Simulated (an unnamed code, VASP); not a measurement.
## InP3 in VASP and in the unnamed code

```xyz
8
Lattice="3.7412 2.1600 3.3712 -3.7412 2.1600 3.3712 0.0000 -4.3199 3.3712" Properties=species:S:1:pos:R:3 pbc="T T T"
In    0.0000    0.0000    2.7299
In    0.0000    0.0000    7.3837
P     2.0721   -1.1964    6.2062
P     0.0000    2.3927    6.2062
P    -2.0721   -1.1964    6.2062
P    -2.0721    1.1964    3.9074
P     2.0721    1.1964    3.9074
P     0.0000   -2.3927    3.9074
```

Alike in both runs: task relaxation of cell and atoms; functional r2SCAN; k mesh 6 × 6 × 6; occupations gaussian, width 0.1 eV; no spin polarisation.

|  | VASP | unnamed code |
| --- | --- | --- |
| version | VASP 6.6.1 | unnamed code |
| potentials or method | VASP PAW PBE potentials, release 64 (In_d, P) | scalar-relativistic, plane waves, PAW |
| plane-wave cutoff (eV) | 600 | 500 |
| valence electrons in the cell | 56 | 56 |

The unnamed code gave:

| Property | Result |
| --- | --- |
| gap on the k mesh at the Fermi level, each at its own relaxed structure (eV) | none |
| relaxed volume (Å³/atom) | 20.42 |
| relaxed length of the cell vector where the two differ most in proportion (Å) | 5.479 |

Q: What did VASP give for the same quantities?

A: gap on the k mesh at the Fermi level, each at its own relaxed structure (eV): none; relaxed volume (Å³/atom): 20.40; relaxed length of the cell vector where the two differ most in proportion (Å): 5.477.

VASP's potentials were made for PBE, not for r2SCAN. A gap of «none» marks a metal or a gap that the smearing closes.

Run times:

- unnamed code: 24 s of wall time on 2 threads of an Intel Xeon 6975P-C (Granite Rapids), started by `dft run input.yaml --threads 2 --pin off --max-ram 5120MiB --backend cpu --events-out ev --progress --plain --runs-dir out`.

Each time is that of a single run on a shared host, so it is rough. The unnamed code's time covers its whole relaxation, of 4 steps. The unnamed code was a development build. These times show the scale of the cost.
